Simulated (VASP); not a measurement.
# GaP (P6_3/mmc) in VASP: single point with HSE06

Aim: the single point of GaP with HSE06.

Program: VASP 6.6.1. These are calculated values, not measurements. Logs are shortened: lines on timing, memory, paths and dates and some standing lists are left out, and cuts for length are marked.

## (1) The cell of the first run

It takes space group P6_3/mmc (No. 194, hexagonal). The conventional cell has a = 3.993 Å, b = 3.993 Å, c = 5.929 Å, α = 90.00°, β = 90.00°, γ = 120.00°. Ga (site symmetry -6m2) has 5 P at 2.31 to 2.96 Å within 3.0 Å. P (site symmetry -6m2) has 5 Ga at 2.31 to 2.96 Å within 3.0 Å.

## (2) Single point, HSE06

The input, POSCAR:

```
GaP
1.0
    3.9933436661      0.0000000000      0.0000000000
   -1.9966718331      3.4583370609      0.0000000000
    0.0000000000      0.0000000000      5.9289526851
Ga P
2 2
Direct
    0.3333333333      0.6666666667      0.2500000000
    0.6666666667      0.3333333333      0.7500000000
    0.6666666667      0.3333333333      0.2500000000
    0.3333333333      0.6666666667      0.7500000000
```

The input, INCAR.step1:

```
PREC = Accurate
ENCUT = 520
EDIFF = 1E-5
ISMEAR = -1
SIGMA = 0.02
LREAL = False
LASPH = True
NELM = 100
ALGO = Normal
ISIF = 2
LWAVE = True
LCHARG = False
NBANDS = 26
GGA = PE
KPAR = 4
```

The input, INCAR.step2:

```
PREC = Accurate
ENCUT = 520
EDIFF = 1E-6
ISMEAR = -1
SIGMA = 0.02
LREAL = False
LASPH = True
NELM = 100
ALGO = Normal
ISIF = 2
LWAVE = False
LCHARG = False
GGA = PE
LHFCALC = True
HFSCREEN = 0.2079
PRECFOCK = Normal
NBANDS = 26
ISTART = 1
KPAR = 4
```

The input, KPOINTS:

```
Automatic mesh
0
Gamma
  6 6 4
```

Potentials or basis: VASP PAW PBE potentials, release 64 (Ga_d, P).

On the command line:

```bash
> cat potpaw_PBE.64/Ga_d/POTCAR potpaw_PBE.64/P/POTCAR > POTCAR
> cp INCAR.step1 INCAR
> mpirun -np 4 vasp_std > vasp.out
> cp INCAR.step2 INCAR
> mpirun -np 4 vasp_std > vasp.out
```

OUTCAR:

```text
PREC = Accurate
   ENCUT = 520
   EDIFF = 1E-6
   ISMEAR = -1
   LREAL = False
   LASPH = True
   NELM = 100
   ISIF = 2
   GGA = PE
   LHFCALC = True
   HFSCREEN = 0.2079
   PRECFOCK = Normal
   ISTART = 1

 ion  position               nearest neighbor table
   1  0.333  0.667  0.250-   3 2.31   3 2.31   3 2.31
   2  0.667  0.333  0.750-   4 2.31   4 2.31   4 2.31
   3  0.667  0.333  0.250-   1 2.31   1 2.31   1 2.31
   4  0.333  0.667  0.750-   2 2.31   2 2.31   2 2.31

  LATTYP: Found a hexagonal cell.
 ALAT       =     3.9933436661
 C/A-ratio  =     1.4847088507

  Lattice vectors:

 A1 = (   3.9933436661,   0.0000000000,   0.0000000000)
 A2 = (  -1.9966718331,   3.4583370609,   0.0000000000)
 A3 = (   0.0000000000,   0.0000000000,   5.9289526851)

Analysis of symmetry for initial positions (statically):
=====================================================================
 Subroutine PRICEL returns:
 Original cell was already a primitive cell.

 Routine SETGRP: Setting up the symmetry group for a
 hexagonal supercell.

 Subroutine GETGRP returns: Found 24 space group operations
 (whereof 12 operations were pure point group operations)
 out of a pool of 24 trial point group operations.

The static configuration has the point symmetry D_3d.
 The point group associated with its full space group is D_6h.

Analysis of symmetry for dynamics (positions and initial velocities):
=====================================================================
 Subroutine PRICEL returns:
 Original cell was already a primitive cell.

 Routine SETGRP: Setting up the symmetry group for a
 hexagonal supercell.

 Subroutine GETGRP returns: Found 24 space group operations
 (whereof 12 operations were pure point group operations)
 out of a pool of 24 trial point group operations.

The dynamic configuration has the point symmetry D_3d.
 The point group associated with its full space group is D_6h.

 Subroutine INISYM returns: Found 24 space group operations
 (whereof 12 operations are pure point group operations),
 and found     1 'primitive' translations

----------------------------------------------------------------------------------------

                                     Primitive cell

  volume of cell :      81.8808

  direct lattice vectors                    reciprocal lattice vectors
     3.993343666  0.000000000  0.000000000     0.250416714  0.144578157  0.000000000
    -1.996671833  3.458337061  0.000000000     0.000000000  0.289156315  0.000000000
     0.000000000  0.000000000  5.928952685     0.000000000  0.000000000  0.168663852

  length of vectors
     3.993343666  3.993343666  5.928952685     0.289156315  0.289156315  0.168663852

  position of ions in fractional coordinates (direct lattice)
     0.333333333  0.666666667  0.250000000
     0.666666667  0.333333333  0.750000000
     0.666666667  0.333333333  0.250000000
     0.333333333  0.666666667  0.750000000

  ion indices of the primitive-cell ions
   primitive index   ion index
                 1           1
                 2           2
                 3           3
                 4           4

----------------------------------------------------------------------------------------

 KPOINTS: Automatic mesh

Automatic generation of k-mesh.
 Grid dimensions read from file:
 generate k-points for:    6    6    4

 Generating k-lattice:

  Cartesian coordinates                     Fractional coordinates (reciprocal lattice)
     0.041736119  0.024096360  0.000000000     0.166666667  0.000000000  0.000000000
     0.000000000  0.048192719  0.000000000     0.000000000  0.166666667  0.000000000
     0.000000000  0.000000000  0.042165963     0.000000000  0.000000000  0.250000000

  Length of vectors
     0.048192719  0.048192719  0.042165963

  Shift w.r.t. Gamma in fractional coordinates (k-lattice)
     0.000000000  0.000000000  0.000000000

 Subroutine IBZKPT returns following result:
 ===========================================

 Found     21 irreducible k-points:

 Following reciprocal coordinates:
            Coordinates               Weight
  0.000000  0.000000  0.000000      1.000000
  0.166667  0.000000  0.000000      6.000000
  0.333333  0.000000  0.000000      6.000000
  0.500000  0.000000  0.000000      3.000000
  0.166667  0.166667  0.000000      6.000000
  0.333333  0.166667  0.000000     12.000000
[... 13 lines left out ...]
  0.333333  0.166667  0.500000     12.000000
  0.333333  0.333333  0.500000      2.000000
   k-points           NKPTS =     21   k-points in BZ     NKDIM =    144   number of bands    NBANDS=     26
   number of dos      NEDOS =    301   number of ions     NIONS =      4
   total plane-waves  NPLWV =  43200
   dimension x,y,z NGX =    30 NGY =   30 NGZ =   48
   dimension x,y,z NGXF=    60 NGYF=   60 NGZF=   96
   ions per type =               2   2
   NGX,Y,Z   is equivalent  to a cutoff of  12.49, 12.49, 13.46 a.u.
   NGXF,Y,Z  is equivalent  to a cutoff of  24.98, 24.98, 26.92 a.u.
 SYSTEM =  unknown system
   PREC   = accura    normal or accurate (medium, high low for compatibility)
   ISTART =      1    job   : 0-new  1-cont  2-samecut
   ICHARG =      0    charge: 1-file 2-atom 10-const
   ISPIN  =      1    spin polarized calculation?
   LNONCOLLINEAR =      F non collinear calculations
   LSORBIT =      F    spin-orbit coupling
   LASPH  =      T    aspherical Exc in radial PAW
   ENCUT  =  520.0 eV  38.22 Ry    6.18 a.u.   7.42  7.42 11.02*2*pi/ulx,y,z
   NELM   =    100;   NELMIN=  2; NELMDL=  0     # of ELM steps
   EDIFF  = 0.1E-05   stopping-criterion for ELM
   LREAL  =      F    real-space projection
   EDIFFG = 0.1E-04   stopping-criterion for IOM
   NSW    =      0    number of steps for IOM
   IBRION =     -1    ionic relax: 0-MD 1-quasi-New 2-CG
   NFREE  =      0    steps in history (QN), initial steepest desc. (CG)
   ISIF   =      2    stress and relaxation
   ISYM   =      3    0-nonsym 1-usesym 2-fastsym
   POTIM  = 0.5000    time-step for ionic-motion
   TEBEG  =    0.0;   TEEND  =   0.0 temperature during run
   PSTRESS=    0.0 pullay stress
   NELECT =      36.0000    total number of electrons
   NUPDOWN=      -1.0000    fix difference up-down
   EMIN   =  10.00;   EMAX   =-10.00  energy-range for DOS
   EFERMI =   0.00;   METHOD = LEGACY
   ISMEAR =    -1;   SIGMA  =   0.02  broadening in eV -4-tet -1-fermi 0-gaus
   EFERMI_NEDOS =   21; number of points for ismear=-14 and -15
   IALGO  =     38    algorithm
   IMIX   =      1    mixing-type and parameters
     AMIX     =   0.40;   BMIX     =  1.00
     AMIX_MAG =   1.60;   BMIX_MAG =  1.00
  volume/ion in A,a.u.               =      20.47       138.14
  Fermi-wavevector in a.u.,A,eV,Ry     =   1.244844  2.352414 21.084093  1.549637
  Thomas-Fermi vector in A             =   2.379093
   LORBIT       =      0    0 simple, 1 ext, 2 COOP (PROOUT), +10 PAW based schemes
   GGA     = PE    functional components
   LHFCALC =     T    Hartree Fock is set to
   PRECFOCK=normal    Normal, Fast or Accurate (Low or Medium for compatibility)
   ENCUT4O =  -1.0   cutoff for four orbital integrals eV
   NKREDX  =     1    reduce k-point grid by
   NKREDY  =     1    reduce k-point grid by
   NKREDZ  =     1    reduce k-point grid by
   AEXX    =    0.2500 exact exchange contribution
   HFSCREEN=    0.2079 screening length (either q_TF or 0.3 A-1)
   HFSCREENC=   0.2079 screening length for correlation (either q_TF or 0.3 A-1)
   ENCUTFOCK=  -1.0 apply spherical cutoff to Coloumb kernel
   IVDW    =     0    specifies the selected vdW correction
   LEPSILON=     F    determine dielectric tensor
   LRPA    =     F    only Hartree local field effects (RPA)
 non-spin polarized calculation
  energy-cutoff  :      520.00
  volume of cell :       81.88
 maximum number of plane-waves:      2242
 NGX is ok and might be reduce to    30

 number of electron      35.9999981 magnetization

 Free energy of the ion-electron system (eV)
  ---------------------------------------------------
  ext. energy  EPLUGINS =         0.00000000
  ---------------------------------------------------
  free energy    TOTEN  =       -19.97983641 eV

  energy without entropy =      -19.97865635  energy(sigma->0) =      -19.97924638

 E-fermi :   5.1453     XC(G=0):  -8.1372

 val. band max:        5.1326414771   @ k =   0.1667   0.0000   0.0000
 cond. band min:       5.2168063662   @ k =   0.5000   0.0000   0.0000
 fundamental gap:      0.0841648891
 Fermi energy:         5.1452909998

 k-point     1 :       0.0000    0.0000    0.0000
  band No.  band energies     occupation
      1     -13.3564      2.00000
      2     -13.2767      2.00000
      3     -13.2168      2.00000
      4     -13.2168      2.00000
      5     -13.2164      2.00000
      6     -13.2164      2.00000
[... 18 lines left out ...]
     25      11.1886      0.00000
     26      12.6180      0.00000

 k-point     2 :       0.1667    0.0000    0.0000
  band No.  band energies     occupation
      1     -13.3466      2.00000
      2     -13.2674      2.00000
      3     -13.2267      2.00000
      4     -13.2151      2.00000
      5     -13.2071      2.00000
      6     -13.2048      2.00000
[... 18 lines left out ...]
     25      11.1949      0.00000
     26      12.4095      0.00000

 k-point     3 :       0.3333    0.0000    0.0000
  band No.  band energies     occupation
      1     -13.3305      2.00000
      2     -13.2567      2.00000
      3     -13.2423      2.00000
      4     -13.2077      2.00000
      5     -13.1914      2.00000
      6     -13.1889      2.00000
[... 18 lines left out ...]
     25      12.1168      0.00000
     26      12.6929      0.00000

 k-point     4 :       0.5000    0.0000    0.0000
  band No.  band energies     occupation
      1     -13.3242      2.00000
      2     -13.2619      2.00000
      3     -13.2413      2.00000
      4     -13.2015      2.00000
      5     -13.1951      2.00000
      6     -13.1911      2.00000
[... 18 lines left out ...]
     25      13.3556      0.00000
     26      13.5749      0.00000

 k-point     5 :       0.1667    0.1667    0.0000
  band No.  band energies     occupation
      1     -13.3318      2.00000
      2     -13.2542      2.00000
      3     -13.2418      2.00000
      4     -13.2129      2.00000
      5     -13.1922      2.00000
      6     -13.1901      2.00000
[... 18 lines left out ...]
     25      12.1157      0.00000
     26      13.2978      0.00000

 k-point     6 :       0.3333    0.1667    0.0000
  band No.  band energies     occupation
      1     -13.3144      2.00000
      2     -13.2597      2.00000
      3     -13.2402      2.00000
      4     -13.2075      2.00000
      5     -13.1966      2.00000
      6     -13.1878      2.00000
[... 340 lines left out ...]
 k-point    18 :       0.5000    0.0000    0.5000
  band No.  band energies     occupation
      1     -13.2890      2.00000
      2     -13.2890      2.00000
      3     -13.2279      2.00000
      4     -13.2279      2.00000
      5     -13.1800      2.00000
      6     -13.1800      2.00000
[... 18 lines left out ...]
     25      14.2812      0.00000
     26      14.2812      0.00000

 k-point    19 :       0.1667    0.1667    0.5000
  band No.  band energies     occupation
      1     -13.2934      2.00000
      2     -13.2934      2.00000
      3     -13.2262      2.00000
      4     -13.2262      2.00000
      5     -13.1953      2.00000
      6     -13.1953      2.00000
[... 18 lines left out ...]
     25      12.6542      0.00000
     26      12.6542      0.00000

 k-point    20 :       0.3333    0.1667    0.5000
  band No.  band energies     occupation
      1     -13.2792      2.00000
      2     -13.2792      2.00000
      3     -13.2327      2.00000
      4     -13.2327      2.00000
      5     -13.1834      2.00000
      6     -13.1834      2.00000
[... 18 lines left out ...]
     25      12.7670      0.00000
     26      12.7670      0.00000

 k-point    21 :       0.3333    0.3333    0.5000
  band No.  band energies     occupation
      1     -13.2561      2.00000
      2     -13.2561      2.00000
      3     -13.2494      2.00000
      4     -13.2494      2.00000
      5     -13.1801      2.00000
      6     -13.1801      2.00000
[... 18 lines left out ...]
     25      12.1372      0.00000
     26      12.1372      0.00000

------------------------ aborting loop because EDIFF is reached ----------------------------------------

  FORCE on cell =-STRESS in cart. coord.  units (eV):
  Direction    XX          YY          ZZ          XY          YZ          ZX
  --------------------------------------------------------------------------------------
  -------------------------------------------------------------------------------------
  Total        0.1376137      0.1376137      0.2222797     -0.0000000     -0.0000000      0.0000000
  in kB        2.6927141      2.6927141      4.3493910     -0.0000000     -0.0000000      0.0000000
  external PRESSURE =       3.2449398 kB  Pullay stress =       0.0000000 kB

 VOLUME and BASIS-vectors are now :
 -----------------------------------------------------------------------------
  energy-cutoff  :      520.00
  volume of cell :       81.88
      direct lattice vectors                 reciprocal lattice vectors
     3.993343666  0.000000000  0.000000000     0.250416714  0.144578157  0.000000000
    -1.996671833  3.458337061  0.000000000     0.000000000  0.289156315  0.000000000
     0.000000000  0.000000000  5.928952685     0.000000000  0.000000000  0.168663852

 POSITION                                       TOTAL-FORCE (eV/Angst)
 -----------------------------------------------------------------------------------
     -0.00000      2.30556      1.48224         0.000000      0.000000     -0.000000
      1.99667      1.15278      4.44671         0.000000     -0.000000      0.000000
      1.99667      1.15278      1.48224        -0.000000      0.000000     -0.000000
     -0.00000      2.30556      4.44671        -0.000000     -0.000000      0.000000
 -----------------------------------------------------------------------------------
    total drift:                               -0.000000      0.000000     -0.000000

  FREE ENERGIE OF THE ION-ELECTRON SYSTEM (eV)
  ---------------------------------------------------
  free  energy   TOTEN  =       -19.9798364055 eV

  energy  without entropy=      -19.9786563524  energy(sigma->0) =      -19.97924638
```

It took 47 min on 4 MPI ranks of Intel Xeon Platinum 8488C (Sapphire Rapids), shared host; peak memory 0.35 GiB.

What came out:

* Free energy: -19.9798 eV
* Pressure: 0.3 GPa
* Band gap on the k mesh: zero (bands 18 and 19 overlap by 0.78 eV)

Stress tensor (GPa, compression positive):
```
0.27 0.00 0.00
0.00 0.27 0.00
0.00 0.00 0.43
```

Levels at points of the mesh, in eV from the Fermi level:
```tsv
k point	band 16	band 17	band 18	band 19	band 20	band 21
(0.00, 0.00, 0.00)	-1.62	-1.62	-1.13	0.39	1.63	3.21
(0.50, 0.00, 0.00)	-4.40	-2.92	-2.43	0.07	2.63	4.45
(0.00, 0.00, 0.50)	-2.36	-2.36	-2.36	0.29	0.29	3.82
(0.50, 0.00, 0.50)	-3.82	-1.52	-1.52	1.35	1.35	2.29
```

Caveat: the PAW data sets were made with another functional, which shifts forces and pressure a little.

The gap in the log of VASP goes by the Fermi energy; the results here count the filled bands.